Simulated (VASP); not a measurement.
# CaF2 (Fm-3m) in VASP: notebook

Aim: see how the results for CaF2 move with the level of theory and the settings. Levels: PBEsol, PBE. Tasks: G0W0 quasiparticle levels.

All numbers are computed with VASP 6.6.1; they aren't measurements. Logs are shortened: lines on timing, memory, paths and dates and some standing lists are left out, and cuts for length are marked.

## Step 1: The cell of the first run

Symmetry: Fm-3m, No. 225, cubic system. The conventional cell has a = 5.439 Å, b = 5.439 Å, c = 5.439 Å, α = 90.00°, β = 90.00°, γ = 90.00°. Ca (site symmetry m-3m) has 8 F at 2.36 Å within 3.1 Å. F (site symmetry -43m) has 4 Ca at 2.36 Å and 6 F at 2.72 Å within 3.1 Å.

## Step 2: G0W0 quasiparticle levels, PBEsol

Contents of POSCAR:

```
CaF2
1.0
    0.0000000000      2.7195928861      2.7195928861
    2.7195928861      0.0000000000      2.7195928861
    2.7195928861      2.7195928861      0.0000000000
Ca F
1 2
Direct
    0.0000000000      0.0000000000      0.0000000000
    0.2500000000      0.2500000000      0.2500000000
    0.7500000000      0.7500000000      0.7500000000
```

Contents of INCAR.step1:

```
SYSTEM = CaF2
PREC     = Accurate       ! precision mode
ENCUT    = 500            ! plane-wave cutoff, eV
EDIFF    = 1E-8           ! SCF threshold, eV
ISMEAR   = 0              ! smearing method
SIGMA    = 0.01           ! smearing width, eV
LREAL    = .FALSE.        ! projectors in reciprocal space
LASPH    = .TRUE.         ! aspherical terms in the spheres
NELM     = 60             ! most SCF steps
ALGO     = Normal         ! electronic algorithm
LWAVE    = .TRUE.         ! write WAVECAR
LCHARG   = .FALSE.        ! write CHGCAR
GGA      = PS             ! functional
```

Contents of INCAR.step2:

```
SYSTEM = CaF2
PREC     = Accurate       ! precision mode
ENCUT    = 500            ! plane-wave cutoff, eV
EDIFF    = 1E-8           ! SCF threshold, eV
ISMEAR   = 0              ! smearing method
SIGMA    = 0.01           ! smearing width, eV
LREAL    = .FALSE.        ! projectors in reciprocal space
LASPH    = .TRUE.         ! aspherical terms in the spheres
NELM     = 1              ! most SCF steps
ALGO     = Exact          ! electronic algorithm
LWAVE    = .TRUE.         ! write WAVECAR
LCHARG   = .FALSE.        ! write CHGCAR
GGA      = PS             ! functional
NBANDS   = 117            ! bands
LOPTICS  = .TRUE.         ! frequency-dependent dielectric function
ISTART   = 1
```

Contents of INCAR.step3:

```
SYSTEM = CaF2
PREC     = Accurate       ! precision mode
ENCUT    = 500            ! plane-wave cutoff, eV
EDIFF    = 1E-8           ! SCF threshold, eV
ISMEAR   = 0              ! smearing method
SIGMA    = 0.01           ! smearing width, eV
LREAL    = .FALSE.        ! projectors in reciprocal space
LASPH    = .TRUE.         ! aspherical terms in the spheres
ALGO     = EVGW0          ! electronic algorithm
LWAVE    = .FALSE.        ! write WAVECAR
LCHARG   = .FALSE.        ! write CHGCAR
GGA      = PS             ! functional
NELMGW   = 1            
NBANDS   = 117            ! bands
ENCUTGW  = 60             ! cutoff of the response function
NOMEGA   = 48             ! frequency points
PRECFOCK = Fast         
ISTART   = 1            
NBANDSGW = 20
```

Contents of KPOINTS:

```
Automatic mesh
0
G
  4 4 4
  0 0 0
```

Potentials or basis: VASP PAW PBE potentials, release 64 (Ca_sv_GW, F_GW).

Launch:

```sh
cat potpaw_PBE.64/Ca_sv_GW/POTCAR potpaw_PBE.64/F_GW/POTCAR > POTCAR
cp INCAR.step1 INCAR
mpirun -np 1 vasp_std > vasp.out
cp INCAR.step2 INCAR
mpirun -np 1 vasp_std > vasp.out
cp INCAR.step3 INCAR
mpirun -np 1 vasp_std > vasp.out
```

OUTCAR:

```text
SYSTEM = CaF2
   PREC = Accurate
   ENCUT = 500
   EDIFF = 1E-8
   ISMEAR = 0
   LREAL = .FALSE.
   LASPH = .TRUE.
   GGA = PS
   NELMGW = 1
   ENCUTGW = 60
   PRECFOCK = Fast
   ISTART = 1

 ion  position               nearest neighbor table
   1  0.000  0.000  0.000-   2 2.36   3 2.36   3 2.36   3 2.36   3 2.36   2 2.36   2 2.36   2 2.36

   2  0.250  0.250  0.250-   1 2.36   1 2.36   1 2.36   1 2.36
   3  0.750  0.750  0.750-   1 2.36   1 2.36   1 2.36   1 2.36

  LATTYP: Found a face centered cubic cell.
 ALAT       =     5.4391857722

  Lattice vectors:

 A1 = (   0.0000000000,   2.7195928861,   2.7195928861)
 A2 = (   2.7195928861,   0.0000000000,   2.7195928861)
 A3 = (   2.7195928861,   2.7195928861,   0.0000000000)

Analysis of symmetry for initial positions (statically):
=====================================================================
 Subroutine PRICEL returns:
 Original cell was already a primitive cell.

 Routine SETGRP: Setting up the symmetry group for a
 face centered cubic supercell.

 Subroutine GETGRP returns: Found 48 space group operations
 (whereof 48 operations were pure point group operations)
 out of a pool of 48 trial point group operations.

The static configuration has the point symmetry O_h .

Analysis of symmetry for dynamics (positions and initial velocities):
=====================================================================
 Subroutine PRICEL returns:
 Original cell was already a primitive cell.

 Routine SETGRP: Setting up the symmetry group for a
 face centered cubic supercell.

 Subroutine GETGRP returns: Found 48 space group operations
 (whereof 48 operations were pure point group operations)
 out of a pool of 48 trial point group operations.

The dynamic configuration has the point symmetry O_h .

 Subroutine INISYM returns: Found 48 space group operations
 (whereof 48 operations are pure point group operations),
 and found     1 'primitive' translations

----------------------------------------------------------------------------------------

                                     Primitive cell

  volume of cell :      40.2292

  direct lattice vectors                    reciprocal lattice vectors
     0.000000000  2.719592886  2.719592886    -0.183851047  0.183851047  0.183851047
     2.719592886  0.000000000  2.719592886     0.183851047 -0.183851047  0.183851047
     2.719592886  2.719592886  0.000000000     0.183851047  0.183851047 -0.183851047

  length of vectors
     3.846085144  3.846085144  3.846085144     0.318439355  0.318439355  0.318439355

  position of ions in fractional coordinates (direct lattice)
     0.000000000  0.000000000  0.000000000
     0.250000000  0.250000000  0.250000000
     0.750000000  0.750000000  0.750000000

  ion indices of the primitive-cell ions
   primitive index   ion index
                 1           1
                 2           2
                 3           3

----------------------------------------------------------------------------------------

 KPOINTS: Automatic mesh

Automatic generation of k-mesh.
 Grid dimensions read from file:
 generate k-points for:    4    4    4

 Generating k-lattice:

  Cartesian coordinates                     Fractional coordinates (reciprocal lattice)
    -0.045962762  0.045962762  0.045962762     0.250000000  0.000000000  0.000000000
     0.045962762 -0.045962762  0.045962762     0.000000000  0.250000000  0.000000000
     0.045962762  0.045962762 -0.045962762     0.000000000  0.000000000  0.250000000

  Length of vectors
     0.079609839  0.079609839  0.079609839

  Shift w.r.t. Gamma in fractional coordinates (k-lattice)
     0.000000000  0.000000000  0.000000000

 Subroutine IBZKPT returns following result:
 ===========================================

 Found      8 irreducible k-points:

 Following reciprocal coordinates:
            Coordinates               Weight
  0.000000  0.000000  0.000000      1.000000
  0.250000  0.000000  0.000000      8.000000
  0.500000  0.000000  0.000000      4.000000
  0.250000  0.250000  0.000000      6.000000
  0.500000  0.250000  0.000000     24.000000
 -0.250000  0.250000  0.000000     12.000000
  0.500000  0.500000  0.000000      3.000000
 -0.250000  0.500000  0.250000      6.000000
   k-points           NKPTS =      8   k-points in BZ     NKDIM =     64   number of bands    NBANDS=    117
   number of dos      NEDOS =    301   number of ions     NIONS =      3
   total plane-waves  NPLWV =  21952
   dimension x,y,z NGX =    28 NGY =   28 NGZ =   28
   dimension x,y,z NGXF=    56 NGYF=   56 NGZF=   56
   ions per type =               1   2
   NGX,Y,Z   is equivalent  to a cutoff of  12.10, 12.10, 12.10 a.u.
   NGXF,Y,Z  is equivalent  to a cutoff of  24.21, 24.21, 24.21 a.u.
 SYSTEM =  CaF2
   PREC   = accura    normal or accurate (medium, high low for compatibility)
   ISTART =      1    job   : 0-new  1-cont  2-samecut
   ICHARG =      0    charge: 1-file 2-atom 10-const
   ISPIN  =      1    spin polarized calculation?
   LNONCOLLINEAR =      F non collinear calculations
   LSORBIT =      F    spin-orbit coupling
   LASPH  =      T    aspherical Exc in radial PAW
   ENCUT  =  500.0 eV  36.75 Ry    6.06 a.u.   7.01  7.01  7.01*2*pi/ulx,y,z
   NELM   =     60;   NELMIN=  2; NELMDL=  0     # of ELM steps
   EDIFF  = 0.1E-07   stopping-criterion for ELM
   LREAL  =      F    real-space projection
   EDIFFG = 0.1E-06   stopping-criterion for IOM
   NSW    =      0    number of steps for IOM
   IBRION =     -1    ionic relax: 0-MD 1-quasi-New 2-CG
   NFREE  =      0    steps in history (QN), initial steepest desc. (CG)
   ISIF   =      0    stress and relaxation
   ISYM   =      3    0-nonsym 1-usesym 2-fastsym
   POTIM  = 0.5000    time-step for ionic-motion
   TEBEG  =    0.0;   TEEND  =   0.0 temperature during run
   PSTRESS=    0.0 pullay stress
   NELECT =      24.0000    total number of electrons
   NUPDOWN=      -1.0000    fix difference up-down
   EMIN   =  10.00;   EMAX   =-10.00  energy-range for DOS
   EFERMI =   0.00;   METHOD = LEGACY
   ISMEAR =     0;   SIGMA  =   0.01  broadening in eV -4-tet -1-fermi 0-gaus
   EFERMI_NEDOS =   21; number of points for ismear=-14 and -15
   IALGO  =     38    algorithm
   IMIX   =      4    mixing-type and parameters
     AMIX     =   0.40;   BMIX     =  1.00
     AMIX_MAG =   1.60;   BMIX_MAG =  1.00
  volume/ion in A,a.u.               =      13.41        90.49
  Fermi-wavevector in a.u.,A,eV,Ry     =   1.378155  2.604335 25.841692  1.899311
  Thomas-Fermi vector in A             =   2.503242
   LORBIT       =      0    0 simple, 1 ext, 2 COOP (PROOUT), +10 PAW based schemes
   GGA     = PS    functional components
   LHFCALC =     T    Hartree Fock is set to
   PRECFOCK=fast      Normal, Fast or Accurate (Low or Medium for compatibility)
   ENCUT4O =  -1.0   cutoff for four orbital integrals eV
   NKREDX  =     1    reduce k-point grid by
   NKREDY  =     1    reduce k-point grid by
   NKREDZ  =     1    reduce k-point grid by
   AEXX    =    1.0000 exact exchange contribution
   HFSCREEN=    0.0000 screening length (either q_TF or 0.3 A-1)
   HFSCREENC=   0.0000 screening length for correlation (either q_TF or 0.3 A-1)
   ENCUTFOCK=  -1.0 apply spherical cutoff to Coloumb kernel
   IVDW    =     0    specifies the selected vdW correction
   LEPSILON=     F    determine dielectric tensor
   LRPA    =     F    only Hartree local field effects (RPA)
   LRPAFORCE           =     F    calculate RPA forces
   ENCUTGW             =  60.0    cutoff for response function in eV
   ENCUTGWSOFT         =  48.0    soft cutoff for Coulomb kernel in GW response function in eV
   ENCUTLF             =  -1.0    cutoff for local field effects
   NELMGW              =     1    number of iterations in solving QP/BSE equation
   NELMHF              =     1    number of iterations in the inner HF iteration
   NKREDLFX            =     1    NKREDLFY  =   1   NKREDLFZ  =   1
 non-spin polarized calculation
 Gauss-broadening in eV      SIGMA  =   0.01
  energy-cutoff  :      500.00
  volume of cell :       40.23
 maximum number of plane-waves:      1036
  NGX = 16; NGY = 16; NGZ = 16
   NGX = 13   NGY = 13   NGZ = 13
 maximum number of plane-waves:        51
 NGX is ok and might be reduce to    10

 QP shifts <psi_nk| G(iteration)W_0 |psi_nk>: iteration 1
 for sc-GW calculations column KS-energies equals QP-energies in previous step
 and V_xc(KS)=  KS-energies - (<T + V_ion + V_H > + <T+V_H+V_ion>^1  + <V_x>^1)

 k-point   1 :       0.0000    0.0000    0.0000
  band No.  KS-energies  QP-energies   sigma(KS)   V_xc(KS)     V^pw_x(r,r')   Z            occupation Imag(sigma)

      1     -34.7823     -38.7556     -26.0581     -20.4892     -34.4080       0.7135       2.0000       0.7041
      2     -18.8706     -23.7546     -28.8754     -22.3076     -36.6097       0.7436       2.0000       0.7848
      3     -18.0619     -23.0268     -29.8493     -23.2253     -37.4954       0.7495       2.0000       0.7225
      4     -15.8037     -19.1146     -23.8918     -19.8791     -27.9231       0.8251       2.0000       0.2341
      5     -15.8037     -19.1146     -23.8918     -19.8791     -27.9231       0.8251       2.0000       0.2341
      6     -15.8037     -19.1146     -23.8918     -19.8791     -27.9231       0.8251       2.0000       0.2341
[... 12 lines left out ...]
     19      17.8124      19.1131      -6.8720      -8.3894      -2.9711       0.8572       0.0000      -0.1810
     20      17.8124      19.1131      -6.8720      -8.3894      -2.9711       0.8572       0.0000      -0.1810

 k-point   2 :       0.2500    0.0000    0.0000
  band No.  KS-energies  QP-energies   sigma(KS)   V_xc(KS)     V^pw_x(r,r')   Z            occupation Imag(sigma)

      1     -34.7639     -38.7407     -26.0761     -20.5085     -34.4188       0.7143       2.0000       0.6926
      2     -18.9874     -23.7363     -28.3595     -21.9786     -35.9428       0.7442       2.0000       0.7528
      3     -18.2435     -23.1701     -29.5657     -22.9805     -37.2073       0.7481       2.0000       0.7330
      4     -15.8270     -19.1413     -23.8707     -19.8516     -27.9134       0.8247       2.0000       0.2426
      5     -15.8270     -19.1413     -23.8707     -19.8516     -27.9134       0.8247       2.0000       0.2426
      6     -15.5516     -19.0440     -24.6347     -20.4109     -28.8565       0.8268       2.0000       0.2813
[... 12 lines left out ...]
     19      15.8537      17.2509      -7.9849      -9.6221      -4.1526       0.8534       0.0000      -0.1508
     20      19.0597      20.5989      -7.6416      -9.4477      -3.5683       0.8522       0.0000      -0.2253
[... 102 lines left out ...]
      3     -18.3918     -23.3208     -29.4578     -22.8626     -37.1506       0.7474       2.0000       0.7488
      4     -15.9186     -19.2340     -23.7736     -19.7322     -27.8585       0.8204       2.0000       0.2747
      5     -15.9186     -19.2340     -23.7736     -19.7322     -27.8585       0.8204       2.0000       0.2747
      6     -15.1019     -18.7604     -25.5081     -21.1161     -29.8483       0.8330       2.0000       0.3043
[... 12 lines left out ...]
     19      15.8149      18.2280     -10.4074     -13.3178      -6.3503       0.8291       0.0000      -0.1987
     20      17.7259      19.9219      -9.4284     -12.0723      -5.1779       0.8306       0.0000      -0.2189

 k-point   8 :      -0.2500    0.5000    0.2500
  band No.  KS-energies  QP-energies   sigma(KS)   V_xc(KS)     V^pw_x(r,r')   Z            occupation Imag(sigma)

      1     -34.7329     -38.7576     -26.1064     -20.5406     -34.4364       0.7231       2.0000       0.6730
      2     -18.8634     -23.5604     -28.2840     -21.9943     -35.7619       0.7468       2.0000       0.7225
      3     -18.8634     -23.5604     -28.2840     -21.9943     -35.7619       0.7468       2.0000       0.7225
      4     -15.9214     -19.2367     -23.7671     -19.7246     -27.8531       0.8201       2.0000       0.2771
      5     -15.4532     -19.0076     -24.9296     -20.6298     -29.2241       0.8266       2.0000       0.2969
      6     -15.4532     -19.0076     -24.9296     -20.6298     -29.2241       0.8266       2.0000       0.2969
[... 12 lines left out ...]
     19      16.6065      18.6481     -10.1570     -12.5915      -6.1165       0.8386       0.0000      -0.1870
     20      16.6065      18.6481     -10.1570     -12.5915      -6.1165       0.8386       0.0000      -0.1870
```

Run time: 2.2 min. Hardware: 1 thread of AMD EPYC 7R13 (Zen 3), shared host; peak memory 0.34 GiB.

What came out:

* Quasiparticle gap: 10.56 eV
* Least direct quasiparticle gap: 10.86 eV
* Band gap of the starting levels on the mesh: 7.19 eV
* Least direct gap of the starting levels on the mesh: 7.44 eV

Caveat: the k points lie up to 0.50 Å⁻¹ apart; bands, screening cutoff and mesh are small and nothing is extrapolated, so the quasiparticle values aren't converged.

(Part 1 of 2 ends here.)
